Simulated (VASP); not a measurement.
# InP in VASP: further runs, part 2 of 2

VASP 6.6.1.

## (5) Single point, LDA (z stretched by +0.5 %, x and y held)

The input, INCAR:

```
SYSTEM = InP
  PREC = Accurate
  ENCUT = 500
  EDIFF = 1E-6
  ISMEAR = 0
  SIGMA = 0.01
  LREAL = .FALSE.
  LASPH = .TRUE.
  NELM = 120
  ALGO = Normal
  ISIF = 2
  LWAVE = .FALSE.
  LCHARG = .TRUE.
  LELF = .TRUE.
  LVHAR = .TRUE.
  NBANDS = 16
  GGA_COMPAT = .FALSE.
```

The input, KPOINTS:

```
regular mesh
0
G
  8 8 8
  0 0 0
```

The input, POSCAR:

```
InP
1.0
    0.0000000000      2.9136593883      2.9282276853
    2.9136593883      0.0000000000      2.9282276853
    2.9136593883      2.9136593883      0.0000000000
In P
1 1
Direct
    0.0000000000      0.0000000000      0.0000000000
    0.7500000000      0.7500000000      0.7500000000
```

Potentials or basis: VASP PAW LDA potentials, release 64 (In_d, P).

Command:

```bash
$ cat potpaw_LDA.64/In_d/POTCAR potpaw_LDA.64/P/POTCAR > POTCAR
$ mpirun -np 1 vasp_std > vasp.out
```

OUTCAR:

```text
SYSTEM = InP
   PREC = Accurate
   ENCUT = 500
   EDIFF = 1E-6
   ISMEAR = 0
   LREAL = .FALSE.
   LASPH = .TRUE.
   NELM = 120
   ISIF = 2

 ion  position               nearest neighbor table
   1  0.000  0.000  0.000-   2 2.53   2 2.53   2 2.53   2 2.53
   2  0.750  0.750  0.750-   1 2.53   1 2.53   1 2.53   1 2.53

  LATTYP: Found a body centered tetragonal cell.
 ALAT       =     4.1205366231
 C/A-ratio  =     1.4212846302

  Lattice vectors:

 A1 = (  -2.9136593883,   0.0000000000,   2.9282276853)
 A2 = (   2.9136593883,   0.0000000000,   2.9282276853)
 A3 = (   0.0000000000,   2.9136593883,  -2.9282276853)

Analysis of symmetry for initial positions (statically):
=====================================================================
 Subroutine PRICEL returns:
 Original cell was already a primitive cell.

 Routine SETGRP: Setting up the symmetry group for a
 body centered tetragonal supercell.

 Subroutine GETGRP returns: Found  8 space group operations
 (whereof  8 operations were pure point group operations)
 out of a pool of 16 trial point group operations.

The static configuration has the point symmetry D_2d.

Analysis of symmetry for dynamics (positions and initial velocities):
=====================================================================
 Subroutine PRICEL returns:
 Original cell was already a primitive cell.

 Routine SETGRP: Setting up the symmetry group for a
 body centered tetragonal supercell.

 Subroutine GETGRP returns: Found  8 space group operations
 (whereof  8 operations were pure point group operations)
 out of a pool of 16 trial point group operations.

The dynamic configuration has the point symmetry D_2d.

 Subroutine INISYM returns: Found  8 space group operations
 (whereof  8 operations are pure point group operations),
 and found     1 'primitive' translations

----------------------------------------------------------------------------------------

                                     Primitive cell

  volume of cell :      49.7179

  direct lattice vectors                    reciprocal lattice vectors
     0.000000000  2.913659388  2.928227685    -0.171605508  0.171605508  0.170751749
     2.913659388  0.000000000  2.928227685     0.171605508 -0.171605508  0.170751749
     2.913659388  2.913659388  0.000000000     0.171605508  0.171605508 -0.170751749

  length of vectors
     4.130850809  4.130850809  4.120536623     0.296737360  0.296737360  0.296737360

  position of ions in fractional coordinates (direct lattice)
     0.000000000  0.000000000  0.000000000
     0.750000000  0.750000000  0.750000000

  ion indices of the primitive-cell ions
   primitive index   ion index
                 1           1
                 2           2

----------------------------------------------------------------------------------------

 KPOINTS: regular mesh

Automatic generation of k-mesh.
 Grid dimensions read from file:
 generate k-points for:    8    8    8

 Generating k-lattice:

  Cartesian coordinates                     Fractional coordinates (reciprocal lattice)
    -0.021450689  0.021450689  0.021343969     0.125000000  0.000000000  0.000000000
     0.021450689 -0.021450689  0.021343969     0.000000000  0.125000000  0.000000000
     0.021450689  0.021450689 -0.021343969     0.000000000  0.000000000  0.125000000

  Length of vectors
     0.037092170  0.037092170  0.037092170

  Shift w.r.t. Gamma in fractional coordinates (k-lattice)
     0.000000000  0.000000000  0.000000000

 Subroutine IBZKPT returns following result:
 ===========================================

 Found     59 irreducible k-points:

 Following reciprocal coordinates:
            Coordinates               Weight
  0.000000  0.000000  0.000000      1.000000
  0.125000  0.000000  0.000000      8.000000
  0.250000  0.000000  0.000000      8.000000
  0.375000 -0.000000  0.000000      8.000000
  0.500000  0.000000  0.000000      4.000000
  0.125000  0.125000  0.000000      2.000000
[... 16 lines left out ...]
  0.250000  0.000000  0.125000     16.000000
  0.375000  0.000000  0.125000     16.000000
 [... further k-points ...]
   k-points           NKPTS =     59   k-points in BZ     NKDIM =     59   number of bands    NBANDS=     16
   number of dos      NEDOS =    301   number of ions     NIONS =      2
   total plane-waves  NPLWV =  27000
   dimension x,y,z NGX =    30 NGY =   30 NGZ =   30
   dimension x,y,z NGXF=    60 NGYF=   60 NGZF=   60
   ions per type =               1   1
   NGX,Y,Z   is equivalent  to a cutoff of  12.07, 12.07, 12.10 a.u.
   NGXF,Y,Z  is equivalent  to a cutoff of  24.15, 24.15, 24.21 a.u.
 SYSTEM =  InP
   PREC   = accura    normal or accurate (medium, high low for compatibility)
   ISTART =      0    job   : 0-new  1-cont  2-samecut
   ICHARG =      2    charge: 1-file 2-atom 10-const
   ISPIN  =      1    spin polarized calculation?
   LNONCOLLINEAR =      F non collinear calculations
   LSORBIT =      F    spin-orbit coupling
   LASPH  =      T    aspherical Exc in radial PAW
   ENCUT  =  500.0 eV  36.75 Ry    6.06 a.u.   7.53  7.53  7.51*2*pi/ulx,y,z
   NELM   =    120;   NELMIN=  2; NELMDL= -5     # of ELM steps
   EDIFF  = 0.1E-05   stopping-criterion for ELM
   LREAL  =      F    real-space projection
   EDIFFG = 0.1E-04   stopping-criterion for IOM
   NSW    =      0    number of steps for IOM
   IBRION =     -1    ionic relax: 0-MD 1-quasi-New 2-CG
   NFREE  =      0    steps in history (QN), initial steepest desc. (CG)
   ISIF   =      2    stress and relaxation
   ISYM   =      2    0-nonsym 1-usesym 2-fastsym
   POTIM  = 0.5000    time-step for ionic-motion
   TEBEG  =    0.0;   TEEND  =   0.0 temperature during run
   PSTRESS=    0.0 pullay stress
   NELECT =      18.0000    total number of electrons
   NUPDOWN=      -1.0000    fix difference up-down
   EMIN   =  10.00;   EMAX   =-10.00  energy-range for DOS
   EFERMI =   0.00;   METHOD = LEGACY
   ISMEAR =     0;   SIGMA  =   0.01  broadening in eV -4-tet -1-fermi 0-gaus
   EFERMI_NEDOS =   21; number of points for ismear=-14 and -15
   IALGO  =     38    algorithm
   IMIX   =      4    mixing-type and parameters
     AMIX     =   0.40;   BMIX     =  1.00
     AMIX_MAG =   1.60;   BMIX_MAG =  1.00
  volume/ion in A,a.u.               =      24.86       167.76
  Fermi-wavevector in a.u.,A,eV,Ry     =   1.166796  2.204924 18.523142  1.361412
  Thomas-Fermi vector in A             =   2.303304
   LORBIT       =      0    0 simple, 1 ext, 2 COOP (PROOUT), +10 PAW based schemes
   GGA     = CA    functional components
   LHFCALC =     F    Hartree Fock is set to
   AEXX    =    0.0000 exact exchange contribution
   IVDW    =     0    specifies the selected vdW correction
   LEPSILON=     F    determine dielectric tensor
   LRPA    =     F    only Hartree local field effects (RPA)
 non-spin polarized calculation
 Gauss-broadening in eV      SIGMA  =   0.01
  energy-cutoff  :      500.00
  volume of cell :       49.72
 maximum number of plane-waves:      1283
   NGX = 15   NGY = 15   NGZ = 15

 number of electron      18.0000011 magnetization

 Free energy of the ion-electron system (eV)
  ---------------------------------------------------
  ext. energy  EPLUGINS =         0.00000000
  ---------------------------------------------------
  free energy    TOTEN  =        -9.67182206 eV

  energy without entropy =       -9.67182206  energy(sigma->0) =       -9.67182206

 E-fermi :   5.2028     XC(G=0):  -9.6638

 val. band max:        5.1543114441   @ k =   0.0000   0.0000   0.0000
 cond. band min:       5.7231374682   @ k =   0.0000   0.0000   0.0000
 fundamental gap:      0.5688260242
 Fermi energy:         5.2028300810

 k-point     1 :       0.0000    0.0000    0.0000
  band No.  band energies     occupation
      1      -9.0691      2.00000
      2      -9.0670      2.00000
      3      -9.0670      2.00000
      4      -8.9067      2.00000
      5      -8.9064      2.00000
      6      -6.4845      2.00000
[... 8 lines left out ...]
     15      14.5768      0.00000
     16      14.6556      0.00000
[... 419 lines left out ...]
 k-point    24 :       0.3750    0.0000    0.1250
  band No.  band energies     occupation
      1      -9.1759      2.00000
      2      -9.0270      2.00000
      3      -9.0203      2.00000
      4      -8.9147      2.00000
      5      -8.8900      2.00000
      6      -5.1862      2.00000
[... 8 lines left out ...]
     15      15.0064      0.00000
     16      15.2099      0.00000

 [... further k-points ...]

------------------------ aborting loop because EDIFF is reached ----------------------------------------

  FORCE on cell =-STRESS in cart. coord.  units (eV):
  Direction    XX          YY          ZZ          XY          YZ          ZX
  --------------------------------------------------------------------------------------
  -------------------------------------------------------------------------------------
  Total       -0.0880301     -0.0880301     -0.1573009      0.0000000      0.0000000      0.0000000
  in kB       -2.8368041     -2.8368041     -5.0690824      0.0000000      0.0000000      0.0000000
  external PRESSURE =      -3.5808968 kB  Pullay stress =       0.0000000 kB

 VOLUME and BASIS-vectors are now :
 -----------------------------------------------------------------------------
  energy-cutoff  :      500.00
  volume of cell :       49.72
      direct lattice vectors                 reciprocal lattice vectors
     0.000000000  2.913659388  2.928227685    -0.171605508  0.171605508  0.170751749
     2.913659388  0.000000000  2.928227685     0.171605508 -0.171605508  0.170751749
     2.913659388  2.913659388  0.000000000     0.171605508  0.171605508 -0.170751749

 POSITION                                       TOTAL-FORCE (eV/Angst)
 -----------------------------------------------------------------------------------
      0.00000      0.00000      0.00000        -0.000000     -0.000000      0.000000
      4.37049      4.37049      4.39234         0.000000      0.000000     -0.000000
 -----------------------------------------------------------------------------------
    total drift:                               -0.000000     -0.000000      0.000000

  FREE ENERGIE OF THE ION-ELECTRON SYSTEM (eV)
  ---------------------------------------------------
  free  energy   TOTEN  =        -9.6718220586 eV

  energy  without entropy=       -9.6718220586  energy(sigma->0) =       -9.67182206
```

OSZICAR:

```text
N       E                     dE             d eps       ncg     rms          rms(c)
DAV:   1     0.110083660266E+03    0.11008E+03   -0.82610E+03  1896   0.123E+03
DAV:   2    -0.248969583406E+01   -0.11257E+03   -0.10772E+03  2056   0.300E+02
DAV:   3    -0.990798887415E+01   -0.74183E+01   -0.73750E+01  2472   0.754E+01
DAV:   4    -0.101037734507E+02   -0.19578E+00   -0.19573E+00  2384   0.131E+01
DAV:   5    -0.101134164417E+02   -0.96430E-02   -0.96428E-02  2832   0.255E+00    0.593E+00
DAV:   6    -0.972030972762E+01    0.39311E+00   -0.58506E-01  3040   0.127E+01    0.351E+00
DAV:   7    -0.967724856056E+01    0.43061E-01   -0.14016E-01  2760   0.305E+00    0.119E+00
DAV:   8    -0.967198392257E+01    0.52646E-02   -0.13234E-02  2416   0.132E+00    0.366E-01
DAV:   9    -0.967179304351E+01    0.19088E-03   -0.10018E-03  2576   0.334E-01    0.175E-01
DAV:  10    -0.967182063022E+01   -0.27587E-04   -0.15306E-04  2904   0.174E-01    0.994E-02
DAV:  11    -0.967182433081E+01   -0.37006E-05   -0.33535E-05  2888   0.887E-02    0.597E-02
DAV:  12    -0.967182205001E+01    0.22808E-05   -0.48462E-06  2336   0.157E-02    0.961E-03
DAV:  13    -0.967182205860E+01   -0.85863E-08   -0.48403E-07  1432   0.393E-03
   1 F= -.96718221E+01 E0= -.96718221E+01  d E =-.131703E-14
```

Wall time 41 s (1 thread of Intel Xeon Platinum 8259CL at 2.50GHz (Skylake/Cascade Lake), shared host); peak memory 0.17 GiB.

What came out:

```
Free energy            : -9.6718 eV
Pressure               : -0.4 GPa
Band gap on the k mesh : 0.57 eV
```

Levels at points of the mesh, in eV from the valence-band top:
| k point | band 6 | band 7 | band 8 | band 9 | band 10 | band 11 | band 12 | band 13 |
| --- | --- | --- | --- | --- | --- | --- | --- | --- |
| (0.00, 0.00, 0.00) | -11.64 | -0.02 | 0.00 | 0.00 | 0.57 | 3.95 | 3.95 | 3.96 |
| (0.50, 0.00, 0.00) | -9.84 | -5.90 | -1.03 | -1.00 | 1.35 | 4.68 | 4.71 | 6.91 |
| (0.50, 0.50, 0.00) | -9.17 | -5.94 | -2.39 | -2.39 | 1.59 | 2.15 | 9.03 | 9.51 |
| (0.50, 0.00, 0.50) | -9.15 | -5.91 | -2.42 | -2.42 | 1.56 | 2.10 | 9.08 | 9.49 |

Caveat: the cell differs from its parent crystal (z stretched by +0.5 %, x and y held); semilocal functionals underestimate gaps, and a narrow one can read as zero; spin-orbit coupling is left out, which moves the levels of the heavy elements.

## (6) Single point, LDA (equal xy, yz and zx engineering shears of -0.5 %)

The input, INCAR:

```
SYSTEM = InP
PREC = Accurate
ENCUT = 500
EDIFF = 1E-6
ISMEAR = 0
SIGMA = 0.01
LREAL = .FALSE.
LASPH = .TRUE.
NELM = 120
ALGO = Normal
ISIF = 2
LWAVE = .FALSE.
LCHARG = .FALSE.
GGA = CA
NBANDS = 16
GGA_COMPAT = .FALSE.
```

The input, KPOINTS:

```
Automatic mesh
0
G
  8 8 8
  0 0 0
```

The input, POSCAR:

```
InP
1.0
   -0.0145682969      2.9063752399      2.9063752399
    2.9063752399     -0.0145682969      2.9063752399
    2.9063752399      2.9063752399     -0.0145682969
In P
1 1
Direct
    0.0004249550      0.0004249550      0.0004249550
    0.7495750450      0.7495750450      0.7495750450
```

Potentials or basis: VASP PAW LDA potentials, release 64 (In_d, P).

Command:

```bash
$ cat potpaw_LDA.64/In_d/POTCAR potpaw_LDA.64/P/POTCAR > POTCAR
$ mpirun -np 1 vasp_std > vasp.out
```

Wall time 47 s (1 thread of Intel Xeon Platinum 8259CL at 2.50GHz (Skylake/Cascade Lake), shared host); peak memory 0.18 GiB.

It converged, with:

- Free energy: -9.6716 eV
- Pressure: 0.0 GPa
- Band gap on the k mesh: 0.57 eV

Forces in eV/Å, atoms in the order of the input:
```
In   0.001  0.001  0.001
P   -0.001 -0.001 -0.001
```

Stress tensor (GPa, compression positive):
```
-0.01  0.23  0.23
 0.23 -0.01  0.23
 0.23  0.23 -0.01
```

Levels at points of the mesh, in eV from the valence-band top:
```csv
k point,band 5,band 6,band 7,band 8,band 9,band 10,band 11,band 12,band 13,band 14
"(0.00, 0.00, 0.00)",-14.09,-11.70,-0.05,-0.05,0.00,0.57,3.90,3.90,3.99,8.33
"(0.50, 0.00, 0.00)",-14.08,-9.90,-5.96,-1.06,-1.02,1.36,4.68,4.69,6.90,9.28
"(0.50, 0.50, 0.00)",-14.06,-9.20,-5.97,-2.48,-2.42,1.53,2.09,9.06,9.52,9.52
"(0.50, 0.50, 0.50)",-14.08,-9.86,-5.94,-1.08,-1.08,1.27,4.63,4.63,6.88,9.30
```

Caveat: the cell differs from its parent crystal (equal xy, yz and zx engineering shears of -0.5 %); semilocal functionals underestimate gaps, and a narrow one can read as zero; spin-orbit coupling is left out, which moves the levels of the heavy elements.

## (7) Summary

| cell | gap on the mesh (eV) | pressure (GPa) |
| --- | --- | --- |
| a = 4.110, b = 4.110, c = 4.121 Å, angles 59.9, 59.9, 60.2°, 2 atoms, atomic positions A | 0.61 | 0.4 |
| a = 4.131, b = 4.131, c = 4.121 Å, angles 60.1, 60.1, 59.8°, 2 atoms, atomic positions A | 0.57 | -0.4 |
| a = 4.110 Å, angles 60.3°, 2 atoms, atomic positions B | 0.57 | 0.0 |

Alike in all rows: task single point; level LDA; potentials or basis VASP PAW LDA potentials, release 64 (In_d, P); no spin polarisation; k mesh 8 × 8 × 8; cutoff (eV) 500; smearing gaussian 0.01 eV.

Caveats: semilocal functionals underestimate gaps, and a narrow one can read as zero; spin-orbit coupling is left out, which moves the levels of the heavy elements.

Absolute energies hang on the potentials; compare differences alone.
